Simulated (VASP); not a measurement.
# ZnB15P15 (a cell with a defect) in VASP: electric field gradients with PBE

Aim: the electric field gradients of ZnB15P15 (a cell with a defect) with PBE.

Program: VASP 6.6.1. These are calculated values, not measurements. Logs are shortened: lines on timing, memory, paths and dates and some standing lists are left out, and cuts for length are marked.

## (1) The cell of the first run

The cell holds a defect, 31 atoms: a = 7.878 Å, b = 7.878 Å, c = 7.878 Å, α = 109.47°, β = 109.47°, γ = 109.47°.

## (2) Electric field gradients, PBE, collinear spin

Input file INCAR:

```
SYSTEM = ZnB15P15
  PREC = Accurate
  ENCUT = 420
  EDIFF = 1E-8
  ISMEAR = -1
  SIGMA = 0.01
  LREAL = .FALSE.
  LASPH = .TRUE.
  NELM = 200
  ALGO = Normal
  ISIF = 2
  LWAVE = .FALSE.
  LCHARG = .FALSE.
  ISPIN = 2
  MAGMOM = 0.01 0.01 0.01 0.02 0.01 0.01 0.02 0.02 0.01 0.01 0.01 0.01 0.01 0.01 0.01 0.03 0.01 0.01 0.01 0.01 0.09 0.05 0.01 0.01 0 0.01 0.05 0.01 0.01 0 0
  LORBIT = 11
  NUPDOWN = 1.0
  GGA = PE
  LEFG = .TRUE.
  NELECT = 131.0
  NBANDS = 91
  GGA_COMPAT = .FALSE.
```

Input file KPOINTS:

```
Automatic mesh
0
Gamma
  2 2 2
  0.5 0.5 0.5
```

Input file POSCAR:

```
ZnB15P15
1.0
   -4.5480984036      4.5480984036     -4.5480984036
    4.5480984036      4.5480984036      4.5480984036
    4.5480984036     -4.5480984036     -4.5480984036
B Zn P
15 1 15
Direct
    0.0046096082     -0.0003715541     -0.0003655062
    0.0028820655      0.2479928652      0.7456358987
    0.0092288896      0.5019120468      0.5132639515
    0.0045892924      0.7668673667      0.2509954075
    0.2553545397      0.0002229574      0.7518484318
    0.2562015769      0.2508958116      0.5026201759
    0.2543904386      0.7492166961      0.0008526407
    0.5044398373     -0.0009841786      0.5008515893
    0.5059764650      0.2517711883      0.2511032854
    0.5015453829      0.4989384009      0.0025265832
    0.5082224291      0.7532576292      0.7563536706
    0.7558489975      0.0007238983      0.2510423011
    0.7464906987      0.2392817199     -0.0115337166
    0.7544837444      0.4993447029      0.7500931599
    0.7502237943      0.7474172291      0.4994243428
    0.1090858608      0.5015204612      0.2508607391
    0.0038934807     -0.0014867773      0.7492730614
    0.0054593814      0.2486270871      0.4966676755
    0.0047677193      0.7461585629     -0.0010596128
    0.2568737953     -0.0019392990      0.5030645785
    0.2544468068      0.2377514261      0.2512928790
    0.2462550184      0.4943897097     -0.0065686362
    0.2578637918      0.7511545280      0.7514061794
    0.5046577048     -0.0025247981      0.2509192576
    0.5098542973      0.2526704308      0.0038806500
    0.5056860294      0.5003107451      0.7529549078
    0.5044064019      0.7520207238      0.5089340138
    0.7596968145      0.0029190081      0.0054777164
    0.7574330717      0.2505973800      0.7505631192
    0.7572013563      0.4999028869      0.4981313443
    0.7530320741      0.7457564631      0.2509824682
```

Potentials or basis: VASP PAW PBE potentials, release 64 (B, Zn, P).

Started as:

```sh
$ cat potpaw_PBE.64/B/POTCAR potpaw_PBE.64/Zn/POTCAR potpaw_PBE.64/P/POTCAR > POTCAR
$ mpirun -np 1 vasp_std > vasp.out
```

OUTCAR:

```text
SYSTEM = ZnB15P15
   PREC = Accurate
   ENCUT = 420
   EDIFF = 1E-8
   ISMEAR = -1
   LREAL = .FALSE.
   LASPH = .TRUE.
   NELM = 200
   ISIF = 2
   ISPIN = 2
   LORBIT = 11
   NUPDOWN = 1.0
   GGA = PE
   NELECT = 131.0

 ion  position               nearest neighbor table
   1  0.005  1.000  1.000-  21 1.94  28 1.95  17 1.97  19 2.00
   2  0.003  0.248  0.746-  22 1.94  29 1.95  18 1.97  17 1.98
   3  0.009  0.502  0.513-  23 1.93  30 1.94  18 1.95  16 2.44
   4  0.005  0.767  0.251-  31 1.93  20 1.94  19 1.94  16 2.49
   5  0.255  0.000  0.752-  20 1.96  23 1.97  17 1.97  25 1.99
   6  0.256  0.251  0.503-  21 1.94  18 1.95  26 1.97  20 1.99
   7  0.254  0.749  0.001-  19 1.95  24 1.97  22 1.97  23 1.98
   8  0.504  0.999  0.501-  20 1.95  24 1.97  27 1.97  29 1.98
   9  0.506  0.252  0.251-  21 1.95  30 1.96  25 1.96  24 2.00
  10  0.502  0.499  0.003-  31 1.96  25 1.97  22 1.98  26 1.98
  11  0.508  0.753  0.756-  27 1.94  23 1.95  28 1.97  26 1.98
  12  0.756  0.001  0.251-  28 1.95  18 1.95  24 1.97  31 2.00
  13  0.746  0.239  0.988-  29 1.93  25 1.94  28 1.94  16 2.45
  14  0.754  0.499  0.750-  19 1.96  29 1.97  26 1.97  30 1.99
  15  0.750  0.747  0.499-  31 1.96  30 1.97  27 1.97  17 1.98
  16  0.109  0.502  0.251-   3 2.44  13 2.45   4 2.49  22 2.59  27 2.59  21 2.69
  17  0.004  0.999  0.749-   1 1.97   5 1.97   2 1.98  15 1.98
  18  0.005  0.249  0.497-   3 1.95  12 1.95   6 1.95   2 1.97
  19  0.005  0.746  0.999-   4 1.94   7 1.95  14 1.96   1 2.00
  20  0.257  0.998  0.503-   4 1.94   8 1.95   5 1.96   6 1.99
  21  0.254  0.238  0.251-   6 1.94   1 1.94   9 1.95  16 2.69
  22  0.246  0.494  0.993-   2 1.94   7 1.97  10 1.98  16 2.59
  23  0.258  0.751  0.751-   3 1.93  11 1.95   5 1.97   7 1.98
  24  0.505  0.997  0.251-   8 1.97   7 1.97  12 1.97   9 2.00
  25  0.510  0.253  0.004-  13 1.94   9 1.96  10 1.97   5 1.99
  26  0.506  0.500  0.753-   6 1.97  14 1.97  11 1.98  10 1.98
  27  0.504  0.752  0.509-  11 1.94   8 1.97  15 1.97  16 2.59
  28  0.760  0.003  0.005-  13 1.94  12 1.95   1 1.95  11 1.97
  29  0.757  0.251  0.751-  13 1.93   2 1.95  14 1.97   8 1.98
  30  0.757  0.500  0.498-   3 1.94   9 1.96  15 1.97  14 1.99
  31  0.753  0.746  0.251-   4 1.93  15 1.96  10 1.96  12 2.00

  LATTYP: Found a body centered cubic cell.
 ALAT       =     9.0961968072

  Lattice vectors:

 A1 = (  -4.5480984036,   4.5480984036,  -4.5480984036)
 A2 = (   4.5480984036,   4.5480984036,   4.5480984036)
 A3 = (   4.5480984036,  -4.5480984036,  -4.5480984036)

Analysis of symmetry for initial positions (statically):
=====================================================================
 Subroutine PRICEL returns:
 Original cell was already a primitive cell.

 Routine SETGRP: Setting up the symmetry group for a
 body centered cubic supercell.

 Subroutine GETGRP returns: Found  1 space group operations
 (whereof  1 operations were pure point group operations)
 out of a pool of 48 trial point group operations.

The static configuration has the point symmetry C_1 .

Analysis of symmetry for dynamics (positions and initial velocities):
=====================================================================
 Subroutine PRICEL returns:
 Original cell was already a primitive cell.

 Routine SETGRP: Setting up the symmetry group for a
 body centered cubic supercell.

 Subroutine GETGRP returns: Found  1 space group operations
 (whereof  1 operations were pure point group operations)
 out of a pool of 48 trial point group operations.

The dynamic configuration has the point symmetry C_1 .

Analysis of structural, dynamic, and magnetic symmetry:
=====================================================================
 Subroutine PRICEL returns:
 Original cell was already a primitive cell.

 Routine SETGRP: Setting up the symmetry group for a
 body centered cubic supercell.

 Subroutine GETGRP returns: Found  1 space group operations
 (whereof  1 operations were pure point group operations)
 out of a pool of 48 trial point group operations.

The overall configuration has the point symmetry C_1 .

 Subroutine INISYM returns: Found  1 space group operations
 (whereof  1 operations are pure point group operations),
 and found     1 'primitive' translations

----------------------------------------------------------------------------------------

[... 179 lines left out ...]
 val. band max:        6.5260182662   @ k =   0.2500   0.2500  -0.2500
 cond. band min:       6.5395198514   @ k =   0.2500   0.2500   0.2500
 fundamental gap:      0.0135015851
 Fermi energy:         6.7880009290

 spin component 1

 k-point     1 :       0.2500    0.2500    0.2500
  band No.  band energies     occupation
      1      -7.4402      1.00000
      2      -7.4078      1.00000
      3      -7.3028      1.00000
      4      -6.8781      1.00000
      5      -4.8982      1.00000
      6      -4.8954      1.00000
[... 309 lines left out ...]
     76      10.4976      0.00000
     77      10.5525      0.00000
 Fermi energy:         6.5327690504

 spin component 2

 k-point     1 :       0.2500    0.2500    0.2500
  band No.  band energies     occupation
      1      -7.4049      1.00000
      2      -7.3816      1.00000
      3      -7.2751      1.00000
      4      -6.8317      1.00000
      5      -4.8728      1.00000
      6      -4.8715      1.00000
[... 309 lines left out ...]
     76      10.5275      0.00000
     77      10.5912      0.00000
 [bands above 77 left out]

------------------------ aborting loop because EDIFF is reached ----------------------------------------

  FORCE on cell =-STRESS in cart. coord.  units (eV):
  Direction    XX          YY          ZZ          XY          YZ          ZX
  --------------------------------------------------------------------------------------
  -------------------------------------------------------------------------------------
  Total      -11.4956113    -14.4870365    -11.3960833      1.4831013      1.5197851     -3.0527917
  in kB      -48.9432835    -61.6794636    -48.5195369      6.3143965      6.4705801    -12.9974517
  external PRESSURE =     -53.0474280 kB  Pullay stress =       0.0000000 kB

 VOLUME and BASIS-vectors are now :
 -----------------------------------------------------------------------------
  energy-cutoff  :      420.00
  volume of cell :      376.31
      direct lattice vectors                 reciprocal lattice vectors
    -4.548098404  4.548098404 -4.548098404     0.000000000  0.109936056 -0.109936056
     4.548098404  4.548098404  4.548098404     0.109936056  0.109936056  0.000000000
     4.548098404 -4.548098404 -4.548098404     0.109936056  0.000000000 -0.109936056

 POSITION                                       TOTAL-FORCE (eV/Angst)
 -----------------------------------------------------------------------------------
      9.07188      0.02094     -0.02099        -0.037219     -0.022650     -0.060156
      4.50601     -2.25022     -2.27644         0.011807     -0.191868     -0.124574
      4.57515     -0.00966     -0.09360        -0.168910     -0.023170     -0.016338
      4.60847      2.36711      2.32536        -0.152032     -0.001341     -0.149492
      2.25912     -2.25709     -4.57984        -0.031783     -0.012391     -0.095154
      2.26183      0.02036     -2.31010        -0.045109     -0.025210     -0.028678
[... 23 lines left out ...]
      1.09533      3.45188     -3.43577         0.109493     -0.050803      0.065098
      1.10840      5.67514     -1.17458         0.101444      0.042071      0.103780
 -----------------------------------------------------------------------------------
    total drift:                                0.000506     -0.000090      0.000369

  FREE ENERGIE OF THE ION-ELECTRON SYSTEM (eV)
  ---------------------------------------------------
  free  energy   TOTEN  =      -197.5415781397 eV

  energy  without entropy=     -197.5383817786  energy(sigma->0) =     -197.53997996

 Electric field gradients (V/A^2)
---------------------------------------------------------------------
 ion       V_xx      V_yy      V_zz      V_xy      V_xz      V_yz
---------------------------------------------------------------------
   1      -0.098     1.159    -1.061     2.901     1.476     2.002
   2      -0.398    -0.708     1.105    -0.995    -0.978     2.067
   3      -0.496    -0.305     0.800    -9.348    -9.914    10.682
   4      -0.065     0.131    -0.066    11.965    10.911    11.962
   5      -0.883     0.519     0.364     0.877    -0.852    -0.426
   6      -1.052     1.164    -0.112     1.994     1.505     2.850
[... 23 lines left out ...]
  30       1.434     2.006    -3.440    -6.669    -4.294     3.577
  31       1.274    -2.525     1.251     5.371    10.193     5.371
---------------------------------------------------------------------

 Electric field gradients after diagonalization (V/A^2)
 (convention: |V_zz| > |V_xx| > |V_yy|)
----------------------------------------------------------------------
 ion       V_xx      V_yy      V_zz     asymmetry (V_yy - V_xx)/ V_zz
----------------------------------------------------------------------
   1      -2.469    -2.123     4.592       0.076
   2      -2.126    -0.879     3.005       0.415
   3     -10.450    -9.552    20.002       0.045
   4     -12.259   -10.976    23.235       0.055
   5       1.500     0.012    -1.512       0.984
   6      -2.412    -2.146     4.558       0.058
[... 23 lines left out ...]
  30      -5.972    -4.624    10.596       0.127
  31      -8.931    -5.857    14.788       0.208
----------------------------------------------------------------------

           NMR quadrupolar parameters

 Cq : quadrupolar parameter    Cq=e*Q*V_zz/h
 eta: asymmetry parameters     (V_yy - V_xx)/ V_zz
 Q  : nuclear electric quadrupole moment in mb (millibarn)
----------------------------------------------------------------------
 ion       Cq(MHz)       eta       Q (mb)
----------------------------------------------------------------------
   1       0.011       0.076       1.000
   2       0.007       0.415       1.000
   3       0.048       0.045       1.000
   4       0.056       0.055       1.000
   5      -0.004       0.984       1.000
   6       0.011       0.058       1.000
[... 23 lines left out ...]
  30       0.026       0.127       1.000
  31       0.036       0.208       1.000
----------------------------------------------------------------------

 total charge

# of ion       s       p       d       tot
------------------------------------------
    1        0.672   1.247   0.000   1.919
    2        0.673   1.258   0.000   1.931
    3        0.680   1.149   0.000   1.829
    4        0.686   1.146   0.000   1.832
    5        0.666   1.244   0.000   1.911
    6        0.672   1.248   0.000   1.920
[... 23 lines left out ...]
   30        0.991   1.560   0.000   2.551
   31        0.991   1.561   0.000   2.552
--------------------------------------------------
tot         25.604  42.031   9.702  77.337

 magnetization (x)

# of ion       s       p       d       tot
------------------------------------------
    1        0.001   0.009   0.000   0.011
    2        0.001   0.008   0.000   0.009
    3        0.001   0.009   0.000   0.010
    4        0.002   0.020   0.000   0.022
    5        0.001   0.012   0.000   0.012
    6        0.001   0.009   0.000   0.010
[... 23 lines left out ...]
   30        0.000   0.005   0.000   0.005
   31        0.000   0.005   0.000   0.006
--------------------------------------------------
tot          0.046   0.523   0.007   0.576
```

Run time: 14 min. Hardware: 1 thread of Intel Xeon 8259CL, shared host; peak memory 0.59 GiB.

What came out:

| Quantity | Value |
| --- | --- |
| Free energy | -197.5416 eV |
| Largest force | 0.401 eV/Å |
| Net moment | 1.00 μB per cell |
| Site moments | B +0.01, +0.02 (each value once); Zn +0.04; P +0.01, +0.12, +0.07, +0.02 (each value once) μB |
| Largest electric field gradient by atom | B +4.6, +3.0, +20.0, +23.2, -1.5, +3.4, +3.1, +1.7, +2.8, +20.1, +1.8 (each value once); Zn +33.8; P -4.9, +15.7, +21.0, +40.0, +15.8, +16.4, +11.5, +10.6, -4.8, +16.6, +15.9, +16.7, +14.8 (each value once) V/Å² |
| Valence electrons inside the program's atomic spheres | B 1.92, 1.93, 1.83, 1.91 (each value once); Zn 10.68; P 2.54, 2.56, 2.55, 2.52 (each value once) |

Forces on the atoms (eV/Å):
```
B   -0.037 -0.023 -0.060
B    0.012 -0.192 -0.125
B   -0.169 -0.023 -0.016
B   -0.152 -0.001 -0.149
B   -0.032 -0.012 -0.095
B   -0.045 -0.025 -0.029
B   -0.038 -0.115 -0.087
B   -0.074 -0.115 -0.050
B   -0.166 -0.036 -0.159
B   -0.087  0.001 -0.092
B   -0.114 -0.191  0.007
B   -0.046 -0.150 -0.053
B   -0.016 -0.017 -0.171
B   -0.089 -0.011 -0.039
B   -0.077  0.003 -0.102
Zn  -0.102  0.021 -0.110
P    0.048  0.034  0.068
P   -0.014  0.113  0.079
P    0.011 -0.048  0.008
P    0.008 -0.046  0.015
P    0.272  0.012  0.294
P    0.239  0.139  0.064
P    0.011  0.150  0.117
P    0.060  0.139  0.054
P    0.073 -0.039  0.115
P    0.052  0.030  0.052
P    0.066  0.134  0.271
P    0.073  0.127 -0.006
P    0.121  0.150  0.031
P    0.109 -0.051  0.065
P    0.101  0.042  0.104
```

Electric field gradients, principal values (V/Å²):
| atom | least | middle | greatest (by size) |
| --- | --- | --- | --- |
| 1 B | -2.123 | -2.469 | 4.592 |
| 2 B | -0.879 | -2.126 | 3.005 |
| 3 B | -9.552 | -10.450 | 20.002 |
| 4 B | -10.976 | -12.259 | 23.235 |
| 5 B | 0.012 | 1.500 | -1.512 |
| 6 B | -2.146 | -2.412 | 4.558 |
| 7 B | -1.552 | -1.819 | 3.371 |
| 8 B | -1.626 | -1.823 | 3.449 |
| 9 B | -1.458 | -1.650 | 3.108 |
| 10 B | -0.677 | -1.053 | 1.730 |
| 11 B | -0.900 | -2.149 | 3.049 |
| 12 B | -1.359 | -1.462 | 2.821 |
| 13 B | -9.616 | -10.507 | 20.123 |
| 14 B | 0.042 | 1.471 | -1.513 |
| 15 B | -0.723 | -1.071 | 1.794 |
| 16 Zn | -1.436 | -32.406 | 33.842 |
| 17 P | 1.721 | 3.154 | -4.875 |
| 18 P | -5.697 | -9.977 | 15.674 |
| 19 P | -5.899 | -15.133 | 21.032 |
| 20 P | -5.904 | -15.086 | 20.991 |
| 21 P | -19.597 | -20.429 | 40.025 |
| 22 P | -3.139 | -12.681 | 15.820 |
| 23 P | -4.556 | -11.838 | 16.394 |
| 24 P | -4.185 | -7.333 | 11.517 |
| 25 P | -4.661 | -5.907 | 10.568 |
| 26 P | 1.815 | 2.960 | -4.775 |
| 27 P | -3.446 | -13.107 | 16.553 |
| 28 P | -5.736 | -10.147 | 15.883 |
| 29 P | -4.497 | -12.161 | 16.659 |
| 30 P | -4.624 | -5.972 | 10.596 |
| 31 P | -5.857 | -8.931 | 14.788 |

Caveat: the k points lie up to 0.49 Å⁻¹ apart; the cell carries a net charge on a neutralising background, which shifts energy and pressure; the cell is charged against a uniform background, so pressure and absolute levels hang on convention; without QUAD_EFG the Cq values of the log hold for a quadrupole moment of 1 mb, not for the nuclei; the total moment is fixed, so each spin has its own Fermi level and the state may be an excited one.
